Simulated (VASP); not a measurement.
# SrTiO3 (P4/mmm) in VASP: notebook

SrTiO3 is run at these levels: r2SCAN, HSE06; tasks: single point.

Program: VASP 6.6.1. These are calculated values, not measurements. Logs are shortened: lines on timing, memory, paths and dates and some standing lists are left out, and cuts for length are marked.

## (1) The cell of the first run

Symmetry: P4/mmm, No. 123, tetragonal system. Conventional cell: a = 3.907 Å, b = 3.907 Å, c = 3.868 Å, α = 90.00°, β = 90.00°, γ = 90.00°. Within 3.6 Å of Sr (site symmetry 4/mmm) lie 12 O at 2.75 to 2.76 Å and 8 Ti at 3.37 Å. Ti (site symmetry 4/mmm) has 6 O at 1.93 to 1.95 Å within 2.6 Å. O (site symmetry 4/mmm) has 2 Ti at 1.93 Å within 2.6 Å. Within 2.6 Å of O (site symmetry mmm) lie 2 Ti at 1.95 Å.

## (2) Single point, r2SCAN, non-collinear spin, zero start, spin-orbit coupling (uniaxial z strain -1.0%)

POSCAR

```
SrTiO3
1.0
    3.9068515016      0.0000000000      0.0000000000
    0.0000000000      3.9068515016      0.0000000000
    0.0000000000      0.0000000000      3.8677829865
Sr Ti O
1 1 3
Direct
    0.0000000000      0.0000000000      0.0000000000
    0.5000000000      0.5000000000      0.5000000000
    0.5000000000      0.5000000000      0.0000000000
    0.5000000000      0.0000000000      0.5000000000
    0.0000000000      0.5000000000      0.5000000000
```

INCAR.step1

```
PREC = Accurate
ENCUT = 520
ISMEAR = 0
SIGMA = 0.01
LREAL = F
LASPH = T
NELM = 150
MAGMOM = 0 0 0 0 0 0 0 0 0 0 0 0 0 0 0
LSORBIT = T
GGA_COMPAT = F
LMAXMIX = 4
NBANDS = 55
GGA = PE
ALGO = Normal
EDIFF = 1E-4
LWAVE = T
LCHARG = F
```

INCAR.step2

```
PREC = Accurate
ENCUT = 520
EDIFF = 1E-7
ISMEAR = 0
SIGMA = 0.01
LREAL = F
LASPH = T
NELM = 150
ALGO = Normal
ISIF = 2
LWAVE = F
LCHARG = F
MAGMOM = 0 0 0 0 0 0 0 0 0 0 0 0 0 0 0
LORBIT = 11
LSORBIT = T
GGA_COMPAT = F
LORBMOM = T
LMAXMIX = 4
METAGGA = R2SCAN
LMIXTAU = T
NBANDS = 55
ISTART = 1
```

KPOINTS

```
Automatic mesh
0
Gamma
  6 6 6
```

Potentials or basis: VASP PAW PBE potentials, release 64 (Sr_sv, Ti_sv, O).

Started as:

```console
$ cat potpaw_PBE.64/Sr_sv/POTCAR potpaw_PBE.64/Ti_sv/POTCAR potpaw_PBE.64/O/POTCAR > POTCAR
$ cp INCAR.step1 INCAR
$ mpirun -np 1 vasp_ncl > vasp.out
$ cp INCAR.step2 INCAR
$ mpirun -np 1 vasp_ncl > vasp.out
```

OUTCAR:

```text
PREC = Accurate
   ENCUT = 520
   EDIFF = 1E-7
   ISMEAR = 0
   LREAL = F
   LASPH = T
   NELM = 150
   ISIF = 2
   LORBIT = 11
   LSORBIT = T
   METAGGA = R2SCAN
   ISTART = 1

 ion  position               nearest neighbor table
   1  0.000  0.000  0.000-   4 2.75   5 2.75   4 2.75   5 2.75   5 2.75   5 2.75   4 2.75   4 2.75
                             3 2.76   3 2.76   3 2.76   3 2.76   2 3.37   2 3.37   2 3.37   2 3.37
   2  0.500  0.500  0.500-   3 1.93   3 1.93   5 1.95   4 1.95   4 1.95   5 1.95   1 3.37   1 3.37
                             1 3.37   1 3.37   1 3.37   1 3.37   1 3.37   1 3.37
   3  0.500  0.500  0.000-   2 1.93   2 1.93   1 2.76   1 2.76   1 2.76   1 2.76
   4  0.500  0.000  0.500-   2 1.95   2 1.95   1 2.75   1 2.75   1 2.75   1 2.75
   5  0.000  0.500  0.500-   2 1.95   2 1.95   1 2.75   1 2.75   1 2.75   1 2.75

  LATTYP: Found a simple tetragonal cell.
 ALAT       =     3.9068515016
 C/A-ratio  =     0.9900000000

  Lattice vectors:

 A1 = (   3.9068515016,   0.0000000000,   0.0000000000)
 A2 = (   0.0000000000,   3.9068515016,   0.0000000000)
 A3 = (   0.0000000000,   0.0000000000,   3.8677829865)

Analysis of symmetry for initial positions (statically):
=====================================================================
 Subroutine PRICEL returns:
 Original cell was already a primitive cell.

 Routine SETGRP: Setting up the symmetry group for a
 simple tetragonal supercell.

 Subroutine GETGRP returns: Found 16 space group operations
 (whereof 16 operations were pure point group operations)
 out of a pool of 16 trial point group operations.

The static configuration has the point symmetry D_4h.

Analysis of symmetry for dynamics (positions and initial velocities):
=====================================================================
 Subroutine PRICEL returns:
 Original cell was already a primitive cell.

 Routine SETGRP: Setting up the symmetry group for a
 simple tetragonal supercell.

 Subroutine GETGRP returns: Found 16 space group operations
 (whereof 16 operations were pure point group operations)
 out of a pool of 16 trial point group operations.

The dynamic configuration has the point symmetry D_4h.

Analysis of structural, dynamic, and magnetic symmetry:
=====================================================================
 Subroutine PRICEL returns:
 Original cell was already a primitive cell.

 Routine SETGRP: Setting up the symmetry group for a
 simple tetragonal supercell.

 Subroutine GETGRP returns: Found 16 space group operations
 (whereof 16 operations were pure point group operations)
 out of a pool of 16 trial point group operations.

The overall configuration has the point symmetry D_4h.

 Subroutine INISYM returns: Found 16 space group operations
 (whereof 16 operations are pure point group operations),
 and found     1 'primitive' translations

----------------------------------------------------------------------------------------

                                     Primitive cell

  volume of cell :      59.0359

  direct lattice vectors                    reciprocal lattice vectors
     3.906851502  0.000000000  0.000000000     0.255960586  0.000000000  0.000000000
     0.000000000  3.906851502  0.000000000     0.000000000  0.255960586  0.000000000
     0.000000000  0.000000000  3.867782986     0.000000000  0.000000000  0.258546047

  length of vectors
     3.906851502  3.906851502  3.867782986     0.255960586  0.255960586  0.258546047

  position of ions in fractional coordinates (direct lattice)
     0.000000000  0.000000000  0.000000000
     0.500000000  0.500000000  0.500000000
     0.500000000  0.500000000  0.000000000
     0.500000000  0.000000000  0.500000000
     0.000000000  0.500000000  0.500000000

  ion indices of the primitive-cell ions
   primitive index   ion index
                 1           1
                 2           2
                 3           3
[... 127 lines left out ...]

 E-fermi :   4.1193     XC(G=0): -11.9841

 val. band max:        3.9325705594   @ k =   0.5000   0.5000   0.5000
 cond. band min:       6.1967186045   @ k =   0.0000   0.0000   0.0000
 fundamental gap:      2.2641480451
 Fermi energy:         4.1192805490

 k-point     1 :       0.0000    0.0000    0.0000
  band No.  band energies     occupation
      1     -54.7135      1.00000
      2     -54.7135      1.00000
      3     -30.3518      1.00000
      4     -30.3518      1.00000
      5     -29.9178      1.00000
      6     -29.9178      1.00000
[... 1309 lines left out ...]
     51      12.6201      0.00000
     52      12.6201      0.00000

 [... further k-points ...]

 [bands above 52 left out]

------------------------ aborting loop because EDIFF is reached ----------------------------------------

  FORCE on cell =-STRESS in cart. coord.  units (eV):
  Direction    XX          YY          ZZ          XY          YZ          ZX
  --------------------------------------------------------------------------------------
  -------------------------------------------------------------------------------------
  Total        0.7563866      0.7563866      1.7385854      0.0000000      0.0000000      0.0000000
  in kB       20.5276155     20.5276155     47.1835590      0.0000000      0.0000000      0.0000000
  external PRESSURE =      29.4129300 kB  Pullay stress =       0.0000000 kB

 VOLUME and BASIS-vectors are now :
 -----------------------------------------------------------------------------
  energy-cutoff  :      520.00
  volume of cell :       59.04
      direct lattice vectors                 reciprocal lattice vectors
     3.906851502  0.000000000  0.000000000     0.255960586  0.000000000  0.000000000
     0.000000000  3.906851502  0.000000000     0.000000000  0.255960586  0.000000000
     0.000000000  0.000000000  3.867782986     0.000000000  0.000000000  0.258546047

 POSITION                                       TOTAL-FORCE (eV/Angst)
 -----------------------------------------------------------------------------------
      0.00000      0.00000      0.00000         0.000000      0.000000      0.000000
      1.95343      1.95343      1.93389         0.000000      0.000000      0.000000
      1.95343      1.95343      0.00000         0.000000      0.000000      0.000000
      1.95343      0.00000      1.93389         0.000000      0.000000      0.000000
      0.00000      1.95343      1.93389         0.000000      0.000000      0.000000
 -----------------------------------------------------------------------------------
    total drift:                                0.000000      0.000000      0.000000

  FREE ENERGIE OF THE ION-ELECTRON SYSTEM (eV)
  ---------------------------------------------------
  free  energy   TOTEN  =       -63.4029457133 eV

  energy  without entropy=      -63.4029457133  energy(sigma->0) =      -63.40294571

 orbital moment (x)

 # of ion     p       d       tot
 ----------------------------------------
  1         0.000  -0.000  -0.000
  2        -0.000   0.000   0.000
  3        -0.000   0.000  -0.000
  4        -0.000   0.000  -0.000
  5         0.000   0.000   0.000
 ----------------------------------------
           -0.000   0.000   0.000

 orbital moment (y)

 # of ion     p       d       tot
 ----------------------------------------
  1        -0.000  -0.000  -0.000
  2         0.000  -0.000  -0.000
  3        -0.000   0.000  -0.000
  4        -0.000   0.000  -0.000
  5         0.000   0.000   0.000
 ----------------------------------------
           -0.000  -0.000  -0.000

 orbital moment (z)

 # of ion     p       d       tot
 ----------------------------------------
  1         0.000   0.000   0.000
  2         0.000   0.000   0.000
  3         0.000   0.000   0.000
  4        -0.000   0.000  -0.000
  5        -0.000   0.000  -0.000
 ----------------------------------------
           -0.000   0.000  -0.000

 Spin-Orbit-Coupling matrix elements

 Ion:    1  E_soc:     -0.1615275
 l=   1
     0.0000000    -0.0269051    -0.0269013
    -0.0269051     0.0000000    -0.0269051
    -0.0269013    -0.0269051     0.0000000
 l=   2
     0.0000000    -0.0000039     0.0000000    -0.0000039    -0.0000133
    -0.0000039     0.0000000    -0.0000101    -0.0000040    -0.0000035
     0.0000000    -0.0000101     0.0000000    -0.0000101     0.0000000
    -0.0000039    -0.0000040    -0.0000101     0.0000000    -0.0000035
    -0.0000133    -0.0000035     0.0000000    -0.0000035     0.0000000
 l=   3
     0.0000000     0.0000000     0.0000000     0.0000000     0.0000000     0.0000000     0.0000000
     0.0000000     0.0000000     0.0000000     0.0000000     0.0000000     0.0000000     0.0000000
     0.0000000     0.0000000     0.0000000     0.0000000     0.0000000     0.0000000     0.0000000
     0.0000000     0.0000000     0.0000000     0.0000000     0.0000000     0.0000000     0.0000000
[... 69 lines left out ...]
 l=   2
     0.0000000     0.0000000     0.0000000     0.0000000     0.0000000
     0.0000000     0.0000000     0.0000000     0.0000000     0.0000000
     0.0000000     0.0000000     0.0000000     0.0000000     0.0000000
     0.0000000     0.0000000     0.0000000     0.0000000     0.0000000
     0.0000000     0.0000000     0.0000000     0.0000000     0.0000000
 l=   3
     0.0000000     0.0000000     0.0000000     0.0000000     0.0000000     0.0000000     0.0000000
     0.0000000     0.0000000     0.0000000     0.0000000     0.0000000     0.0000000     0.0000000
     0.0000000     0.0000000     0.0000000     0.0000000     0.0000000     0.0000000     0.0000000
     0.0000000     0.0000000     0.0000000     0.0000000     0.0000000     0.0000000     0.0000000
     0.0000000     0.0000000     0.0000000     0.0000000     0.0000000     0.0000000     0.0000000
     0.0000000     0.0000000     0.0000000     0.0000000     0.0000000     0.0000000     0.0000000
     0.0000000     0.0000000     0.0000000     0.0000000     0.0000000     0.0000000     0.0000000

 total charge

# of ion       s       p       d       tot
------------------------------------------
    1        1.998   5.903   0.189   8.090
    2        2.229   6.327   1.701  10.257
    3        1.570   3.533   0.000   5.103
    4        1.568   3.527   0.000   5.095
    5        1.568   3.527   0.000   5.095
--------------------------------------------------
tot          8.934  22.816   1.890  33.640

 magnetization (x)

# of ion       s       p       d       tot
------------------------------------------
    1       -0.000   0.000   0.000  -0.000
    2        0.000   0.000   0.000   0.000
    3        0.000  -0.000   0.000  -0.000
    4        0.000   0.000   0.000   0.000
    5        0.000   0.000   0.000   0.000
--------------------------------------------------
tot         -0.000  -0.000   0.000  -0.000

 magnetization (y)

# of ion       s       p       d       tot
------------------------------------------
    1       -0.000   0.000   0.000  -0.000
    2       -0.000  -0.000   0.000  -0.000
    3        0.000   0.000   0.000   0.000
    4       -0.000   0.000   0.000  -0.000
    5        0.000   0.000   0.000   0.000
--------------------------------------------------
tot         -0.000   0.000   0.000  -0.000

 magnetization (z)

# of ion       s       p       d       tot
------------------------------------------
    1        0.000  -0.000   0.000  -0.000
    2       -0.000   0.000   0.000   0.000
    3       -0.000  -0.000   0.000  -0.000
    4        0.000   0.000   0.000   0.000
    5        0.000  -0.000   0.000  -0.000
--------------------------------------------------
tot         -0.000  -0.000   0.000  -0.000
```

Run time: 46 min. Hardware: 1 thread of Intel Xeon 8259CL, shared host; peak memory 0.45 GiB.

Results:

```
Free energy                                           : -63.4029 eV
Pressure                                              : 2.9 GPa
Net moment                                            : 0.00 μB per cell
Valence electrons inside the program's atomic spheres : Sr 8.09; Ti 10.26; O 5.10, 5.09 (each value once)
```

Moments on the atoms (μB; x, y, z):
```
Sr  0.00 0.00 0.00
Ti  0.00 0.00 0.00
O   0.00 0.00 0.00
O   0.00 0.00 0.00
O   0.00 0.00 0.00
```

Caveat: the cell differs from its parent crystal (uniaxial z strain -1.0%); the PAW data sets were made with another functional, which shifts forces and pressure a little.

## (3) Single point, HSE06 (uniaxial z strain -3.0%)

Changes to POSCAR since step 2:

```diff
@@ -4,3 +4,3 @@
     0.0000000000      3.9068515016      0.0000000000
-    0.0000000000      0.0000000000      3.8677829865
+    0.0000000000      0.0000000000      3.7896459565
 Sr Ti O
```

INCAR.step1

```
  PREC = Accurate
  ENCUT = 520
  EDIFF = 1E-5
  ISMEAR = 0
  SIGMA = 0.01
  LREAL = False
  LASPH = True
  NELM = 80
  ALGO = Normal
  ISIF = 2
  LWAVE = True
  LCHARG = False
  GGA = PE
  NBANDS = 28
  KPAR = 4
```

INCAR.step2

```
  PREC = Accurate
  ENCUT = 520
  EDIFF = 1E-6
  ISMEAR = 0
  SIGMA = 0.01
  LREAL = False
  LASPH = True
  NELM = 80
  ALGO = Normal
  ISIF = 2
  LWAVE = False
  LCHARG = False
  GGA = PE
  LHFCALC = True
  HFSCREEN = 0.2079
  PRECFOCK = Fast
  ISTART = 1
  NBANDS = 28
  KPAR = 4
```

KPOINTS

```
Automatic mesh
0
Gamma
  4 4 4
```

Potentials or basis: VASP PAW PBE potentials, release 64 (Sr_sv, Ti_sv, O).

Started as:

```console
$ cat potpaw_PBE.64/Sr_sv/POTCAR potpaw_PBE.64/Ti_sv/POTCAR potpaw_PBE.64/O/POTCAR > POTCAR
$ cp INCAR.step1 INCAR
$ mpirun -np 4 vasp_std > vasp.out
$ cp INCAR.step2 INCAR
$ mpirun -np 4 vasp_std > vasp.out
```

Wall time 18 min (4 MPI ranks of Oxide Virtual Turin-like, shared host); peak memory 0.26 GiB.

It converged, with:

```yaml
Free_energy: -48.5594 eV
Pressure: 5.3 GPa
Band_gap_on_the_k_mesh: 3.31 eV (least direct gap 3.69 eV)
```

Stress tensor (GPa, compression positive):
```
 2.38  0.00  0.00
 0.00  2.38  0.00
 0.00  0.00 11.08
```

Levels at points of the mesh, in eV from the valence-band top:
```
           k point  band 18  band 19  band 20  band 21  band 22  band 23
(0.00, 0.00, 0.00)    -0.38    -0.38    -0.38     3.31     3.36     3.36
(0.50, 0.00, 0.00)    -2.18    -0.82    -0.78     3.55     5.46     5.47
(0.50, 0.50, 0.00)    -1.88    -1.88    -0.18     5.47     5.47     6.05
(0.00, 0.00, 0.50)    -2.22    -0.84    -0.84     3.55     5.80     5.80
(0.50, 0.00, 0.50)    -1.70    -1.68    -0.10     5.50     5.82     6.25
(0.50, 0.50, 0.50)    -0.06     0.00     0.00     6.32     6.50     6.50
```

Caveat: the cell differs from its parent crystal (uniaxial z strain -3.0%); the stress differs along the axes, from 2 to 11 GPa; the PAW data sets were made with another functional, which shifts forces and pressure a little. A k mesh can miss the band edges.

## (4) Single point, HSE06 (uniaxial z strain +4.0%)

Changes to POSCAR since step 3:

```diff
@@ -4,3 +4,3 @@
     0.0000000000      3.9068515016      0.0000000000
-    0.0000000000      0.0000000000      3.7896459565
+    0.0000000000      0.0000000000      4.0631255616
 Sr Ti O
```

INCAR.step1

```
SYSTEM = SrTiO3
PREC = Accurate ; ENCUT = 520
EDIFF = 1E-5 ; ISMEAR = 0
SIGMA = 0.01 ; LREAL = .FALSE.
LASPH = .TRUE. ; NELM = 60
ALGO = Normal ; ISIF = 2
LWAVE = .TRUE. ; LCHARG = .FALSE.
GGA = PE ; NBANDS = 28
KPAR = 4
```

INCAR.step2

```
SYSTEM = SrTiO3
PREC = Accurate ; ENCUT = 520
EDIFF = 1E-6 ; ISMEAR = 0
SIGMA = 0.01 ; LREAL = .FALSE.
LASPH = .TRUE. ; NELM = 60
ALGO = Normal ; ISIF = 2
LWAVE = .FALSE. ; LCHARG = .FALSE.
GGA = PE ; LHFCALC = .TRUE.
HFSCREEN = 0.2079 ; PRECFOCK = Fast
ISTART = 1 ; NBANDS = 28
KPAR = 4
```

KPOINTS

```
regular mesh
0
G
  4 4 4
  0 0 0
```

Started as:

```console
$ cat potpaw_PBE.64/Sr_sv/POTCAR potpaw_PBE.64/Ti_sv/POTCAR potpaw_PBE.64/O/POTCAR > POTCAR
$ cp INCAR.step1 INCAR
$ mpirun -np 4 vasp_std > vasp.out
$ cp INCAR.step2 INCAR
$ mpirun -np 4 vasp_std > vasp.out
```

Run time: 24 min. Hardware: 4 MPI ranks of Oxide Virtual Turin-like, shared host; peak memory 0.28 GiB.

The run converged. Its results:

```yaml
Free_energy: -48.5096 eV
Pressure: -7.5 GPa
Band_gap_on_the_k_mesh: 3.13 eV (least direct gap 3.56 eV)
```

Stress tensor (GPa, compression positive):
```
 -5.10   0.00   0.00
  0.00  -5.10   0.00
  0.00   0.00 -12.34
```

Levels at points of the mesh, in eV from the valence-band top:
```csv
k point,band 18,band 19,band 20,band 21,band 22,band 23
"(0.00, 0.00, 0.00)",-0.45,-0.45,-0.43,3.13,3.13,3.18
"(0.50, 0.00, 0.00)",-2.02,-0.89,-0.80,3.31,5.24,5.25
"(0.50, 0.50, 0.00)",-1.56,-1.56,-0.07,5.27,5.27,5.83
"(0.00, 0.00, 0.50)",-1.98,-0.82,-0.82,3.31,4.87,4.87
"(0.50, 0.00, 0.50)",-1.79,-1.78,-0.19,4.89,5.25,5.63
"(0.50, 0.50, 0.50)",-0.08,-0.08,0.00,5.84,5.84,6.03
```

Caveat: the cell differs from its parent crystal (uniaxial z strain +4.0%); the stress differs along the axes, from -12 to -5 GPa; the PAW data sets were made with another functional, which shifts forces and pressure a little. A k mesh can miss the band edges.

## (5) The runs side by side

```csv
level,spin,cell,k mesh,grid for exact exchange (PRECFOCK),share of exact exchange,screening parameter,gap on the mesh (eV),pressure (GPa)
r2SCAN,"non-collinear, zero start, SOC","a = 3.907, b = 3.907, c = 3.868 Å, 5 atoms",6 × 6 × 6,-,-,-,-,2.9
HSE06,off,"a = 3.907, b = 3.907, c = 3.790 Å, 5 atoms",4 × 4 × 4,Fast,0.25,0.2079 1/Å,3.31,5.3
HSE06,off,"a = 3.907, b = 3.907, c = 4.063 Å, 5 atoms",4 × 4 × 4,Fast,0.25,0.2079 1/Å,3.13,-7.5
```

Alike in all rows: task single point; potentials or basis VASP PAW PBE potentials, release 64 (Sr_sv, Ti_sv, O); cutoff (eV) 520; smearing gaussian 0.01 eV.

Caveats: the PAW data sets were made with another functional, which shifts forces and pressure a little; the stress differs along the axes, from 2 to 11 GPa (at least some runs); the stress differs along the axes, from -12 to -5 GPa (at least some runs).

Absolute energies hang on the potentials; compare differences alone.
